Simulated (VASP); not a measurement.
# In2Sb3 (P-3m1) in VASP: notebook, part 2 of 2

VASP 6.6.1. The steps go on from the part before.

**3. Relaxation of cell and atoms, PBE**

This run uses another cell than the first one, of 32.60 Å³/atom.

File INCAR:

```
PREC = Accurate
ENCUT = 600
EDIFF = 1E-6
ISMEAR = 0
SIGMA = 0.1
LREAL = False
LASPH = True
NELM = 60
ALGO = Normal
ISIF = 3
LWAVE = False
LCHARG = False
GGA = PE
IBRION = 2
NSW = 100
EDIFFG = -0.01
```

File KPOINTS:

```
Automatic mesh
0
Gamma
  9 9 6
```

File POSCAR:

```
In2Sb3
1.0
    4.9064912111      0.0000000000      0.0000000000
   -2.4532456056      4.2491460323      0.0000000000
    0.0000000000      0.0000000000      7.8179949851
In Sb
2 3
Direct
    0.3333333333      0.6666666667      0.1680593561
    0.6666666667      0.3333333333      0.8319406439
    0.0000000000      0.0000000000      0.0000000000
    0.3333333333      0.6666666667      0.5625089414
    0.6666666667      0.3333333333      0.4374910586
```

Potentials or basis: VASP PAW PBE potentials, release 64 (In_d, Sb).

On the command line:

```sh
> cat potpaw_PBE.64/In_d/POTCAR potpaw_PBE.64/Sb/POTCAR > POTCAR
> mpirun -np 1 vasp_std > vasp.out
```

OUTCAR:

```text
PREC = Accurate
   ENCUT = 600
   EDIFF = 1E-6
   ISMEAR = 0
   LREAL = False
   LASPH = True
   NELM = 60
   ISIF = 3
   GGA = PE
   IBRION = 2
   NSW = 100
   EDIFFG = -0.01

 ion  position               nearest neighbor table
   1  0.333  0.667  0.168-   4 3.08   3 3.12   3 3.12   3 3.12   5 3.53   5 3.53   5 3.53   2 3.86
                             2 3.86   2 3.86
   2  0.667  0.333  0.832-   5 3.08   3 3.12   3 3.12   3 3.12   4 3.53   4 3.53   4 3.53   1 3.86
                             1 3.86   1 3.86
   3  0.000  0.000  0.000-   1 3.12   2 3.12   2 3.12   1 3.12   2 3.12   1 3.12
   4  0.333  0.667  0.563-   5 3.00   5 3.00   5 3.00   1 3.08   2 3.53   2 3.53   2 3.53
   5  0.667  0.333  0.437-   4 3.00   4 3.00   4 3.00   2 3.08   1 3.53   1 3.53   1 3.53

  LATTYP: Found a hexagonal cell.
 ALAT       =     4.9064912111
 C/A-ratio  =     1.5933983470

  Lattice vectors:

 A1 = (   4.9064912111,   0.0000000000,   0.0000000000)
 A2 = (  -2.4532456056,   4.2491460323,   0.0000000000)
 A3 = (   0.0000000000,   0.0000000000,   7.8179949851)

Analysis of symmetry for initial positions (statically):
=====================================================================
 Subroutine PRICEL returns:
 Original cell was already a primitive cell.

 Routine SETGRP: Setting up the symmetry group for a
 hexagonal supercell.

 Subroutine GETGRP returns: Found 12 space group operations
 (whereof 12 operations were pure point group operations)
 out of a pool of 24 trial point group operations.

The static configuration has the point symmetry D_3d.

Analysis of symmetry for dynamics (positions and initial velocities):
=====================================================================
 Subroutine PRICEL returns:
 Original cell was already a primitive cell.

 Routine SETGRP: Setting up the symmetry group for a
 hexagonal supercell.

 Subroutine GETGRP returns: Found 12 space group operations
 (whereof 12 operations were pure point group operations)
 out of a pool of 24 trial point group operations.

The dynamic configuration has the point symmetry D_3d.

 Subroutine INISYM returns: Found 12 space group operations
 (whereof 12 operations are pure point group operations),
 and found     1 'primitive' translations

----------------------------------------------------------------------------------------

                                     Primitive cell

  volume of cell :     162.9927

  direct lattice vectors                    reciprocal lattice vectors
     4.906491211  0.000000000  0.000000000     0.203811636  0.117670703  0.000000000
    -2.453245606  4.249146032  0.000000000     0.000000000  0.235341406  0.000000000
     0.000000000  0.000000000  7.817994985     0.000000000  0.000000000  0.127910033

  length of vectors
     4.906491211  4.906491211  7.817994985     0.235341406  0.235341406  0.127910033

  position of ions in fractional coordinates (direct lattice)
     0.333333333  0.666666667  0.168059356
     0.666666667  0.333333333  0.831940644
     0.000000000  0.000000000  0.000000000
     0.333333333  0.666666667  0.562508941
     0.666666667  0.333333333  0.437491059
[... 41 lines left out ...]
  0.444444  0.000000  0.000000      6.000000
  0.111111  0.111111  0.000000      6.000000
[... 16 lines left out ...]
  0.222222  0.111111  0.166667     12.000000
 -0.111111  0.333333  0.166667     12.000000
 [... further k-points ...]
   k-points           NKPTS =     62   k-points in BZ     NKDIM =     62   number of bands    NBANDS=     24
   number of dos      NEDOS =    301   number of ions     NIONS =      5
   total plane-waves  NPLWV = 102400
   dimension x,y,z NGX =    40 NGY =   40 NGZ =   64
   dimension x,y,z NGXF=    80 NGYF=   80 NGZF=  128
   ions per type =               2   3
   NGX,Y,Z   is equivalent  to a cutoff of  13.55, 13.55, 13.61 a.u.
   NGXF,Y,Z  is equivalent  to a cutoff of  27.11, 27.11, 27.22 a.u.
 SYSTEM =  unknown system
   PREC   = accura    normal or accurate (medium, high low for compatibility)
   ISTART =      0    job   : 0-new  1-cont  2-samecut
   ICHARG =      2    charge: 1-file 2-atom 10-const
   ISPIN  =      1    spin polarized calculation?
   LNONCOLLINEAR =      F non collinear calculations
   LSORBIT =      F    spin-orbit coupling
   LASPH  =      T    aspherical Exc in radial PAW
   ENCUT  =  600.0 eV  44.10 Ry    6.64 a.u.   9.80  9.80 15.61*2*pi/ulx,y,z
   NELM   =     60;   NELMIN=  2; NELMDL= -5     # of ELM steps
   EDIFF  = 0.1E-05   stopping-criterion for ELM
   LREAL  =      F    real-space projection
   EDIFFG = -.1E-01   stopping-criterion for IOM
   NSW    =    100    number of steps for IOM
   IBRION =      2    ionic relax: 0-MD 1-quasi-New 2-CG
   NFREE  =      1    steps in history (QN), initial steepest desc. (CG)
   ISIF   =      3    stress and relaxation
   ISYM   =      2    0-nonsym 1-usesym 2-fastsym
   POTIM  = 0.5000    time-step for ionic-motion
   TEBEG  =    0.0;   TEEND  =   0.0 temperature during run
   PSTRESS=    0.0 pullay stress
   NELECT =      41.0000    total number of electrons
   NUPDOWN=      -1.0000    fix difference up-down
   EMIN   =  10.00;   EMAX   =-10.00  energy-range for DOS
   EFERMI =   0.00;   METHOD = LEGACY
   ISMEAR =     0;   SIGMA  =   0.10  broadening in eV -4-tet -1-fermi 0-gaus
   EFERMI_NEDOS =   21; number of points for ismear=-14 and -15
   IALGO  =     38    algorithm
   IMIX   =      4    mixing-type and parameters
     AMIX     =   0.40;   BMIX     =  1.00
     AMIX_MAG =   1.60;   BMIX_MAG =  1.00
  volume/ion in A,a.u.               =      32.60       219.99
  Fermi-wavevector in a.u.,A,eV,Ry     =   1.033428  1.952895 14.530652  1.067973
  Thomas-Fermi vector in A             =   2.167674
   LORBIT       =      0    0 simple, 1 ext, 2 COOP (PROOUT), +10 PAW based schemes
   GGA     = PE    functional components
   LHFCALC =     F    Hartree Fock is set to
   AEXX    =    0.0000 exact exchange contribution
   IVDW    =     0    specifies the selected vdW correction
   LEPSILON=     F    determine dielectric tensor
   LRPA    =     F    only Hartree local field effects (RPA)
 conjugate gradient relaxation of ions
 non-spin polarized calculation
 Gauss-broadening in eV      SIGMA  =   0.10
  energy-cutoff  :      600.00
  volume of cell :      162.99
 maximum number of plane-waves:      5455
   NGX = 19   NGY = 19   NGZ = 31

--------------------------------------- Ionic step        1  -------------------------------------------

 number of electron      40.9999999 magnetization

 Free energy of the ion-electron system (eV)
  ---------------------------------------------------
  ext. energy  EPLUGINS =         0.00000000
  ---------------------------------------------------
  free energy    TOTEN  =       -17.04263760 eV

  energy without entropy =      -17.02512038  energy(sigma->0) =      -17.03387899

------------------------ aborting loop because EDIFF is reached ----------------------------------------

  FORCE on cell =-STRESS in cart. coord.  units (eV):
  Direction    XX          YY          ZZ          XY          YZ          ZX
  --------------------------------------------------------------------------------------
  -------------------------------------------------------------------------------------
  Total        0.1147423      0.1147423      0.2967278     -0.0000000      0.0000000      0.0000000
  in kB        1.1278886      1.1278886      2.9167608     -0.0000000      0.0000000      0.0000000
  external PRESSURE =       1.7241793 kB  Pullay stress =       0.0000000 kB
[... 182 lines left out ...]
--------------------------------------- Ionic step        6  -------------------------------------------

 number of electron      40.9999995 magnetization

 Free energy of the ion-electron system (eV)
  ---------------------------------------------------
  ext. energy  EPLUGINS =         0.00000000
  ---------------------------------------------------
  free energy    TOTEN  =       -17.04357132 eV

  energy without entropy =      -17.02652390  energy(sigma->0) =      -17.03504761

 E-fermi :   5.7078     XC(G=0):  -9.1060

 val. band max:        5.6821616364   @ k =   0.0000   0.1111   0.1667
 cond. band min:       5.7153070291   @ k =   0.0000   0.2222   0.1667
 fundamental gap:      0.0331453928
 Fermi energy:         5.7078384937

 k-point     1 :       0.0000    0.0000    0.0000
  band No.  band energies     occupation
      1      -8.7999      2.00000
      2      -8.7999      2.00000
      3      -8.7968      2.00000
      4      -8.7890      2.00000
      5      -8.7890      2.00000
      6      -8.7821      2.00000
[... 637 lines left out ...]
     23       7.2054      0.00000
     24       7.7372      0.00000

 [... further k-points ...]

------------------------ aborting loop because EDIFF is reached ----------------------------------------

  FORCE on cell =-STRESS in cart. coord.  units (eV):
  Direction    XX          YY          ZZ          XY          YZ          ZX
  --------------------------------------------------------------------------------------
  -------------------------------------------------------------------------------------
  Total        0.0248987      0.0248987      0.0176064     -0.0000000      0.0000000     -0.0000000
  in kB        0.2434748      0.2434748      0.1721665     -0.0000000      0.0000000     -0.0000000
  external PRESSURE =       0.2197054 kB  Pullay stress =       0.0000000 kB
[... 20 lines left out ...]
  FREE ENERGIE OF THE ION-ELECTRON SYSTEM (eV)
  ---------------------------------------------------
  free  energy   TOTEN  =       -17.0435713205 eV

  energy  without entropy=      -17.0265239045  energy(sigma->0) =      -17.03504761

 reached required accuracy - stopping structural energy minimisation
```

CONTCAR:

```text
In2Sb3
   1.00000000000000
     4.9047149919411570    0.0000000000000213    0.0000000000000000
    -2.4523574960205425    4.2476077813856961   -0.0000000000000000
    -0.0000000000000001   -0.0000000000000001    7.8645635150686983
  In              Sb
     2     3
Direct
     0.3333333332999970    0.6666666667000030    0.1676302752849695
     0.6666666667000030    0.3333333332999970    0.8323697247150307
     0.0000000000000000    1.0000000000000000    0.0000000000000000
     0.3333333332999970    0.6666666667000030    0.5621893299743943
     0.6666666667000030    0.3333333332999970    0.4378106700256057

  0.00000000E+00  0.00000000E+00  0.00000000E+00
  0.00000000E+00  0.00000000E+00  0.00000000E+00
  0.00000000E+00  0.00000000E+00  0.00000000E+00
  0.00000000E+00  0.00000000E+00  0.00000000E+00
  0.00000000E+00  0.00000000E+00  0.00000000E+00
```

Run time: 18 min. Hardware: 1 thread of AMD EPYC 7R43 (Zen 3), shared host; peak memory 0.47 GiB.

Results:

```
Free energy                           : -17.0436 eV
Relaxed volume                        : 32.77 Å³/atom
Relaxed cell                          : a = 4.905 Å, b = 4.905 Å, c = 7.865 Å, α = 90.00°, β = 90.00°, γ = 120.00°
Space group after relaxing (to 0.1 Å) : P-3m1 (No. 164)
Energy gained by relaxing             : 0.2 meV/atom
Ionic steps                           : 6
Pressure after relaxing               : 0.0 GPa
Largest force after relaxing          : 0.009 eV/Å
Band gap on the k mesh                : zero (an odd number of electrons rules out a gap without spin polarisation)
```

Forces on the atoms (eV/Å):
```
In   0.000  0.000  0.002
In   0.000  0.000 -0.002
Sb   0.000  0.000  0.000
Sb   0.000  0.000 -0.009
Sb   0.000  0.000  0.009
```

The path:
```
step  energy change (eV)  largest force (eV/Å)  pressure (GPa)  volume (Å³)
   1              0.0000                0.0288            0.17       162.99
   2             -0.0006                0.0178           -0.03       163.82
   3             -0.0006                0.0193           -0.04       163.87
   4             -0.0008                0.0166           -0.02       163.86
   5             -0.0009                0.0123            0.00       163.83
   6             -0.0009                0.0095            0.02       163.84
```

Final structure:
```xyz
5
Lattice="4.9047 0.0000 0.0000 -2.4524 4.2476 0.0000 0.0000 0.0000 7.8646" Properties=species:S:1:pos:R:3 pbc="T T T"
In    0.0000    2.8317    1.3183
In    2.4524    1.4159    6.5462
Sb   -2.4524    4.2476    0.0000
Sb    0.0000    2.8317    4.4214
Sb    2.4524    1.4159    3.4432
```

Levels at points of the mesh, in eV from the Fermi level:
```
           k point  band 16  band 17  band 18  band 19  band 20  band 21  band 22  band 23  band 24
(0.00, 0.00, 0.00)    -2.50    -2.50    -1.09    -1.09    -0.77     0.27     1.02     1.02     1.64
(0.00, 0.00, 0.50)    -2.48    -2.48    -1.03    -1.03    -0.70     0.03     0.89     0.89     1.26
```

Caveat: spin-orbit coupling is left out, which moves the levels of the heavy elements; an odd number of electrons without spin polarisation forces a metal; a magnetic or distorted state may lie lower.

The gap in the log of VASP goes by the Fermi energy; the results here count the filled bands.